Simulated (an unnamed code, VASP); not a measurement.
# TiO2 in VASP and in the unnamed code

```
CELL_PARAMETERS angstrom
4.59220 0.00000 0.00000
0.00000 4.59220 0.00000
0.00000 0.00000 2.95740
ATOMIC_POSITIONS crystal
Ti 0.00000 0.00000 0.00000
Ti 0.50000 0.50000 0.50000
O 0.30496 0.30496 0.00000
O 0.19504 0.80496 0.50000
O 0.69504 0.69504 0.00000
O 0.80496 0.19504 0.50000
```

Alike in both runs: task relaxation of the atoms; functional PBE; k mesh 7 × 7 × 10; occupations fermi-dirac, width 0.02 eV; no spin polarisation.

|  | VASP | unnamed code |
| --- | --- | --- |
| version | VASP 6.6.1 | unnamed code |
| potentials or method | VASP PAW PBE potentials, release 64 (Ti_sv, O) | plane-wave PAW, scalar-relativistic |
| plane-wave cutoff (eV) | 520 | 420 |
| valence electrons in the cell | 48 | 48 |

```tsv
	VASP	unnamed code	unnamed code less VASP
gap on the k mesh at the Fermi level, each at its own relaxed structure (eV)	1.83	1.87	+0.035
```

The unnamed code's warnings: stress scf threshold loose.

Cost of the runs:

- unnamed code: 3.6 s of wall time on 4 threads of an Intel Xeon Platinum 8488C (Sapphire Rapids), started by `dft run input.yaml --threads 4 --pin off --max-ram 8192MiB --backend cpu --events-out ev --progress --plain --runs-dir out`.

Each time is that of a single run on a host shared with other jobs, which can slow it. The unnamed code's time covers its whole relaxation, of 3 steps. The unnamed code was a development build. These times show the scale of the cost.
